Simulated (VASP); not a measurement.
Input of a VASP 6.6.1 run:

The input POSCAR:

```
Al
1.0
   -1.6070005753      1.6070005753      1.6070005753
    1.6070005753     -1.6070005753      1.6070005753
    1.6070005753      1.6070005753     -1.6070005753
Al
1
Direct
    0.0000000000      0.0000000000      0.0000000000
```

File INCAR.step1:

```
  PREC = Accurate
  ENCUT = 550
  ISMEAR = 0
  SIGMA = 0.1
  LREAL = F
  LASPH = T
  NELM = 120
  NBANDS = 8
  GGA = PE
  ALGO = Normal
  EDIFF = 1E-5
  LWAVE = T
  LCHARG = F
  GGA_COMPAT = F
```

The input INCAR.step2:

```
  PREC = Accurate
  ENCUT = 550
  EDIFF = 1E-6
  ISMEAR = 0
  SIGMA = 0.1
  LREAL = F
  LASPH = T
  NELM = 120
  ALGO = Normal
  ISIF = 2
  LWAVE = F
  LCHARG = F
  METAGGA = R2SCAN
  LMIXTAU = T
  NBANDS = 8
  ISTART = 1
  GGA_COMPAT = F
```

Contents of KPOINTS:

```
regular mesh
0
Gamma
  8 8 8
```

Potentials or basis: VASP PAW PBE potentials, release 64 (Al).

Run with:

```bash
$ cat potpaw_PBE.64/Al/POTCAR > POTCAR
$ cp INCAR.step1 INCAR
$ mpirun -np 1 vasp_std > vasp.out
$ cp INCAR.step2 INCAR
$ mpirun -np 1 vasp_std > vasp.out
```

Predict the pressure.

-2.1 GPa.

Predict the band gap on the k mesh.

zero (an odd number of electrons rules out a gap without spin polarisation).

Caveat: the PAW data sets were made with another functional, which shifts forces and pressure a little.

The r2SCAN single point behind this took 19 s on one MPI rank of Intel Xeon 8481C. The host was shared with other jobs, which can slow a run.
